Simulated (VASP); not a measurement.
# Sn2Ge (P6_3/mmc) in VASP: single point with PBE

Aim: the single point of Sn2Ge with PBE.

Everything below comes from runs of VASP 6.6.1. Logs are shortened: lines on timing, memory, paths and dates and some standing lists are left out, and cuts for length are marked.

## (1) The cell of the first run

It takes space group P6_3/mmc (No. 194, hexagonal). Conventional cell: a = 5.138 Å, b = 5.138 Å, c = 6.846 Å, α = 90.00°, β = 90.00°, γ = 120.00°. Within 3.9 Å of Sn (site symmetry 3m) lie 5 Sn at 2.97 to 3.88 Å and 6 Ge at 3.32 to 3.54 Å. Within 4.4 Å of Ge (site symmetry -6m2) lie 12 Sn at 3.32 to 3.54 Å and 2 Ge at 3.42 Å.

The cell was generated, and may not be a known phase.

## (2) Single point, PBE

The input, INCAR:

```
SYSTEM = Sn2Ge
ALGO = Normal
EDIFF = 1E-6
ENCUT = 500
GGA = PE
GGA_COMPAT = .FALSE.
ISIF = 2
ISMEAR = 0
LASPH = .TRUE.
LCHARG = .TRUE.
LELF = .TRUE.
LREAL = .FALSE.
LVHAR = .TRUE.
LWAVE = .FALSE.
NBANDS = 51
NELM = 120
PREC = Accurate
SIGMA = 0.2
```

The input, KPOINTS:

```
k-points
0
G
  4 4 2
  0 0 0
```

The input, POSCAR:

```
Sn2Ge
1.0
    5.1382742913      0.0000000031      0.0000000000
   -2.5691371483      4.4498760664      0.0000000000
    0.0000000000      0.0000000000      6.8459170610
Sn Ge
4 2
Direct
    0.3333333333      0.6666666667      0.4665847093
    0.6666666667      0.3333333333      0.9665847093
    0.3333333333      0.6666666667      0.0334152907
    0.6666666667      0.3333333333      0.5334152907
    0.0000000000      0.0000000000      0.2500000000
    0.0000000000      0.0000000000      0.7500000000
```

Potentials or basis: VASP PAW PBE potentials, release 64 (Sn_d, Ge_d).

Started as:

```sh
> cat potpaw_PBE.64/Sn_d/POTCAR potpaw_PBE.64/Ge_d/POTCAR > POTCAR
> mpirun -np 1 vasp_std > vasp.out
```

OUTCAR:

```text
SYSTEM = Sn2Ge
   EDIFF = 1E-6
   ENCUT = 500
   GGA = PE
   ISIF = 2
   ISMEAR = 0
   LASPH = .TRUE.
   LREAL = .FALSE.
   NELM = 120
   PREC = Accurate

 ion  position               nearest neighbor table
   1  0.333  0.667  0.467-   3 2.97   4 3.00   4 3.00   4 3.00   5 3.32   5 3.32   5 3.32
   2  0.667  0.333  0.967-   4 2.97   3 3.00   3 3.00   3 3.00   6 3.32   6 3.32   6 3.32
   3  0.333  0.667  0.033-   1 2.97   2 3.00   2 3.00   2 3.00   5 3.32   5 3.32   5 3.32
   4  0.667  0.333  0.533-   2 2.97   1 3.00   1 3.00   1 3.00   6 3.32   6 3.32   6 3.32
   5  0.000  0.000  0.250-   1 3.32   3 3.32   1 3.32   3 3.32   1 3.32   3 3.32
   6  0.000  0.000  0.750-   2 3.32   4 3.32   2 3.32   4 3.32   2 3.32   4 3.32

  LATTYP: Found a hexagonal cell.
 ALAT       =     5.1382742913
 C/A-ratio  =     1.3323377992

  Lattice vectors:

 A1 = (   5.1382742913,   0.0000000031,   0.0000000000)
 A2 = (  -2.5691371483,   4.4498760664,   0.0000000000)
 A3 = (   0.0000000000,   0.0000000000,   6.8459170610)

Analysis of symmetry for initial positions (statically):
=====================================================================
 Subroutine PRICEL returns:
 Original cell was already a primitive cell.

 Routine SETGRP: Setting up the symmetry group for a
 hexagonal supercell.

 Subroutine GETGRP returns: Found 24 space group operations
 (whereof 12 operations were pure point group operations)
 out of a pool of 24 trial point group operations.

The static configuration has the point symmetry D_3d.
 The point group associated with its full space group is D_6h.

Analysis of symmetry for dynamics (positions and initial velocities):
=====================================================================
 Subroutine PRICEL returns:
 Original cell was already a primitive cell.

 Routine SETGRP: Setting up the symmetry group for a
 hexagonal supercell.

 Subroutine GETGRP returns: Found 24 space group operations
 (whereof 12 operations were pure point group operations)
 out of a pool of 24 trial point group operations.

The dynamic configuration has the point symmetry D_3d.
 The point group associated with its full space group is D_6h.

 Subroutine INISYM returns: Found 24 space group operations
 (whereof 12 operations are pure point group operations),
 and found     1 'primitive' translations

----------------------------------------------------------------------------------------

                                     Primitive cell

  volume of cell :     156.5297

  direct lattice vectors                    reciprocal lattice vectors
     5.138274291  0.000000003  0.000000000     0.194617870  0.112362680  0.000000000
    -2.569137148  4.449876066  0.000000000    -0.000000000  0.224725360  0.000000000
     0.000000000  0.000000000  6.845917061     0.000000000  0.000000000  0.146072468

  length of vectors
     5.138274291  5.138274291  6.845917061     0.224725360  0.224725360  0.146072468

  position of ions in fractional coordinates (direct lattice)
     0.333333333  0.666666667  0.466584709
     0.666666667  0.333333333  0.966584709
     0.333333333  0.666666667  0.033415291
     0.666666667  0.333333333  0.533415291
     0.000000000  0.000000000  0.250000000
     0.000000000  0.000000000  0.750000000

  ion indices of the primitive-cell ions
   primitive index   ion index
                 1           1
                 2           2
                 3           3
                 4           4
                 5           5
                 6           6

----------------------------------------------------------------------------------------

 KPOINTS: k-points

Automatic generation of k-mesh.
 Grid dimensions read from file:
 generate k-points for:    4    4    2

 Generating k-lattice:

  Cartesian coordinates                     Fractional coordinates (reciprocal lattice)
     0.048654468  0.028090670  0.000000000     0.250000000  0.000000000  0.000000000
    -0.000000000  0.056181340  0.000000000     0.000000000  0.250000000  0.000000000
     0.000000000  0.000000000  0.073036234     0.000000000  0.000000000  0.500000000

  Length of vectors
     0.056181340  0.056181340  0.073036234

  Shift w.r.t. Gamma in fractional coordinates (k-lattice)
     0.000000000  0.000000000  0.000000000

 Subroutine IBZKPT returns following result:
 ===========================================

 Found      8 irreducible k-points:

 Following reciprocal coordinates:
            Coordinates               Weight
  0.000000  0.000000  0.000000      1.000000
  0.250000  0.000000  0.000000      6.000000
  0.500000  0.000000  0.000000      3.000000
  0.250000  0.250000  0.000000      6.000000
  0.000000  0.000000  0.500000      1.000000
  0.250000  0.000000  0.500000      6.000000
  0.500000  0.000000  0.500000      3.000000
  0.250000  0.250000  0.500000      6.000000
   k-points           NKPTS =      8   k-points in BZ     NKDIM =      8   number of bands    NBANDS=     51
   number of dos      NEDOS =    301   number of ions     NIONS =      6
   total plane-waves  NPLWV =  80000
   dimension x,y,z NGX =    40 NGY =   40 NGZ =   50
   dimension x,y,z NGXF=    80 NGYF=   80 NGZF=  100
   ions per type =               4   2
   NGX,Y,Z   is equivalent  to a cutoff of  12.94, 12.94, 12.14 a.u.
   NGXF,Y,Z  is equivalent  to a cutoff of  25.88, 25.88, 24.28 a.u.
 SYSTEM =  Sn2Ge
   PREC   = accura    normal or accurate (medium, high low for compatibility)
   ISTART =      0    job   : 0-new  1-cont  2-samecut
   ICHARG =      2    charge: 1-file 2-atom 10-const
   ISPIN  =      1    spin polarized calculation?
   LNONCOLLINEAR =      F non collinear calculations
   LSORBIT =      F    spin-orbit coupling
   LASPH  =      T    aspherical Exc in radial PAW
   ENCUT  =  500.0 eV  36.75 Ry    6.06 a.u.   9.37  9.37 12.48*2*pi/ulx,y,z
   NELM   =    120;   NELMIN=  2; NELMDL= -5     # of ELM steps
   EDIFF  = 0.1E-05   stopping-criterion for ELM
   LREAL  =      F    real-space projection
   EDIFFG = 0.1E-04   stopping-criterion for IOM
   NSW    =      0    number of steps for IOM
   IBRION =     -1    ionic relax: 0-MD 1-quasi-New 2-CG
   NFREE  =      0    steps in history (QN), initial steepest desc. (CG)
   ISIF   =      2    stress and relaxation
   ISYM   =      2    0-nonsym 1-usesym 2-fastsym
   POTIM  = 0.5000    time-step for ionic-motion
   TEBEG  =    0.0;   TEEND  =   0.0 temperature during run
   PSTRESS=    0.0 pullay stress
   NELECT =      84.0000    total number of electrons
   NUPDOWN=      -1.0000    fix difference up-down
   EMIN   =  10.00;   EMAX   =-10.00  energy-range for DOS
   EFERMI =   0.00;   METHOD = LEGACY
   ISMEAR =     0;   SIGMA  =   0.20  broadening in eV -4-tet -1-fermi 0-gaus
   EFERMI_NEDOS =   21; number of points for ismear=-14 and -15
   IALGO  =     38    algorithm
   IMIX   =      4    mixing-type and parameters
     AMIX     =   0.40;   BMIX     =  1.00
     AMIX_MAG =   1.60;   BMIX_MAG =  1.00
  volume/ion in A,a.u.               =      26.09       176.05
  Fermi-wavevector in a.u.,A,eV,Ry     =   1.330359  2.514015 24.080355  1.769856
  Thomas-Fermi vector in A             =   2.459452
   LORBIT       =      0    0 simple, 1 ext, 2 COOP (PROOUT), +10 PAW based schemes
   GGA     = PE    functional components
   LHFCALC =     F    Hartree Fock is set to
   AEXX    =    0.0000 exact exchange contribution
   IVDW    =     0    specifies the selected vdW correction
   LEPSILON=     F    determine dielectric tensor
   LRPA    =     F    only Hartree local field effects (RPA)
 non-spin polarized calculation
 Gauss-broadening in eV      SIGMA  =   0.20
  energy-cutoff  :      500.00
  volume of cell :      156.53
 maximum number of plane-waves:      4009
 NGX is ok and might be reduce to    40
   NGX = 19   NGY = 19   NGZ = 25

 number of electron      83.9999999 magnetization

 Free energy of the ion-electron system (eV)
  ---------------------------------------------------
  ext. energy  EPLUGINS =         0.00000000
  ---------------------------------------------------
  free energy    TOTEN  =       -23.01347026 eV

  energy without entropy =      -22.96176364  energy(sigma->0) =      -22.98761695

 E-fermi :   6.8429     XC(G=0): -10.2628

 val. band max:        6.8331197618   @ k =   0.2500   0.0000   0.5000
 cond. band min:       7.0611503342   @ k =   0.0000   0.0000   0.0000
 fundamental gap:      0.2280305724
 Fermi energy:         6.8429306309

 k-point     1 :       0.0000    0.0000    0.0000
  band No.  band energies     occupation
      1     -17.9647      2.00000
      2     -17.9518      2.00000
      3     -17.9518      2.00000
      4     -17.9437      2.00000
      5     -17.9437      2.00000
      6     -17.9404      2.00000
[... 43 lines left out ...]
     50       9.0718      0.00000
     51      10.9755      0.00000

 k-point     2 :       0.2500    0.0000    0.0000
  band No.  band energies     occupation
      1     -17.9646      2.00000
      2     -17.9518      2.00000
      3     -17.9517      2.00000
      4     -17.9437      2.00000
      5     -17.9437      2.00000
      6     -17.9404      2.00000
[... 43 lines left out ...]
     50      11.7432      0.00000
     51      11.9924      0.00000

 k-point     3 :       0.5000    0.0000    0.0000
  band No.  band energies     occupation
      1     -17.9645      2.00000
      2     -17.9517      2.00000
      3     -17.9516      2.00000
      4     -17.9437      2.00000
      5     -17.9437      2.00000
      6     -17.9403      2.00000
[... 43 lines left out ...]
     50      11.5107      0.00000
     51      11.7481      0.00000
[... 163 lines left out ...]
 k-point     7 :       0.5000    0.0000    0.5000
  band No.  band energies     occupation
      1     -17.9524      2.00000
      2     -17.9524      2.00000
      3     -17.9477      2.00000
      4     -17.9477      2.00000
      5     -17.9477      2.00000
      6     -17.9477      2.00000
[... 43 lines left out ...]
     50      10.3567      0.00000
     51      11.5717      0.00000

 k-point     8 :       0.2500    0.2500    0.5000
  band No.  band energies     occupation
      1     -17.9524      2.00000
      2     -17.9524      2.00000
      3     -17.9477      2.00000
      4     -17.9477      2.00000
      5     -17.9477      2.00000
      6     -17.9477      2.00000
[... 43 lines left out ...]
     50      11.2837      0.00000
     51      11.5464      0.00000

------------------------ aborting loop because EDIFF is reached ----------------------------------------

  FORCE on cell =-STRESS in cart. coord.  units (eV):
  Direction    XX          YY          ZZ          XY          YZ          ZX
  --------------------------------------------------------------------------------------
  -------------------------------------------------------------------------------------
  Total       -0.0267178     -0.0267178     -0.0032116     -0.0000000      0.0000000     -0.0000000
  in kB       -0.2734731     -0.2734731     -0.0328723     -0.0000000      0.0000000     -0.0000000
  external PRESSURE =      -0.1932728 kB  Pullay stress =       0.0000000 kB

 VOLUME and BASIS-vectors are now :
 -----------------------------------------------------------------------------
  energy-cutoff  :      500.00
  volume of cell :      156.53
      direct lattice vectors                 reciprocal lattice vectors
     5.138274291  0.000000003  0.000000000     0.194617870  0.112362680  0.000000000
    -2.569137148  4.449876066  0.000000000    -0.000000000  0.224725360  0.000000000
     0.000000000  0.000000000  6.845917061     0.000000000  0.000000000  0.146072468

 POSITION                                       TOTAL-FORCE (eV/Angst)
 -----------------------------------------------------------------------------------
     -0.00000      2.96658      3.19420         0.000000      0.000000      0.020598
      2.56914      1.48329      6.61716        -0.000000      0.000000      0.020598
     -0.00000      2.96658      0.22876         0.000000     -0.000000     -0.020598
      2.56914      1.48329      3.65172         0.000000      0.000000     -0.020598
      0.00000      0.00000      1.71148         0.000000     -0.000000      0.000000
      0.00000      0.00000      5.13444         0.000000     -0.000000     -0.000000
 -----------------------------------------------------------------------------------
    total drift:                                0.000000     -0.000000      0.000000

  FREE ENERGIE OF THE ION-ELECTRON SYSTEM (eV)
  ---------------------------------------------------
  free  energy   TOTEN  =       -23.0134702591 eV

  energy  without entropy=      -22.9617636386  energy(sigma->0) =      -22.98761695
```

Run time: 88 s. Hardware: 1 thread of Intel Xeon 8481C, shared host; peak memory 0.28 GiB.

What came out:

| Item | Value |
| --- | --- |
| Free energy | -23.0135 eV |
| Pressure | 0.0 GPa |
| Largest force | 0.021 eV/Å |
| Band gap on the k mesh | zero (bands 42 and 43 overlap by 2.05 eV) |

Forces in eV/Å, atoms in the order of the input:
```
Sn   0.000  0.000  0.021
Sn   0.000  0.000  0.021
Sn   0.000  0.000 -0.021
Sn   0.000  0.000 -0.021
Ge   0.000  0.000  0.000
Ge   0.000  0.000  0.000
```

Caveat: the k points lie up to 0.46 Å⁻¹ apart, too coarse for converged energies and pressures of a metal; spin-orbit coupling is left out, which moves the levels of the heavy elements.

The gap in the log of VASP goes by the Fermi energy; the results here count the filled bands.